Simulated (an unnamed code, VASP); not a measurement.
One calculation of Ge8Mo3W, two programs

```
Ge Mo W
1.0
     5.05776    0.00000    0.00000
     0.00000    5.05776    0.00000
     0.00000    0.00000    8.81804
Ge Mo W
8 3 1
Cartesian
  0.0000 2.5289 5.8347
  0.0000 0.0000 1.4256
  2.5289 2.5289 1.4256
  2.5289 0.0000 5.8347
  0.0000 2.5289 2.9834
  0.0000 0.0000 7.3924
  2.5289 2.5289 7.3924
  2.5289 0.0000 2.9834
  0.0000 2.5289 0.0000
  2.5289 2.5289 4.4090
  2.5289 0.0000 0.0000
  0.0000 0.0000 4.4090
```

Alike in both runs: task single point; functional PBE; k mesh 4 × 4 × 2; occupations gaussian, width 0.1 eV; no spin polarisation.

```csv
,VASP,unnamed code
version,VASP 6.6.1,unnamed code
potentials or method,"VASP PAW PBE potentials, release 64 (Ge_d, Mo_sv, W_sv)","scalar-relativistic, plane waves, PAW"
plane-wave cutoff (eV),520,420
valence electrons in the cell,168,168
```

The unnamed code gave:

| Item | Value |
| --- | --- |
| gap on the k mesh at the Fermi level (eV) | none |
| pressure (GPa) | -20.4 |
| traceless stress, the component that is largest in VASP (GPa) | 0.79 |
| rms of the force components (eV/Å) | 0.179 |

Question: What did VASP give for the same quantities?

Answer: gap on the k mesh at the Fermi level (eV): none; pressure (GPa): -20.3; traceless stress, the component that is largest in VASP (GPa): 0.79; rms of the force components (eV/Å): 0.178.

Atom by atom the forces differ by 0.001 eV/Å (rms over components). A gap of «none» marks a metal or a gap that the smearing closes. The functional is the same, so the differences come from potentials, cutoffs and numerics.

Spin-orbit coupling is off throughout.

How long it took:

|  | VASP | unnamed code |
| --- | --- | --- |
| wall time | not given | 13 s |
| run on | 1 core | 1 thread |
| processor | Intel Xeon Platinum 8375C (Ice Lake) | Intel Xeon at 2.7 GHz |
| launch command | `mpirun -np 1 vasp_std > vasp.out` | `dft run input.yaml --threads 1 --pin off --max-ram 2560MiB --backend cpu --events-out ev --progress --plain --runs-dir out` |

Each run was timed once on a shared host, so it is rough. A run may also have computed things that aren't shown. The unnamed code was a development build.
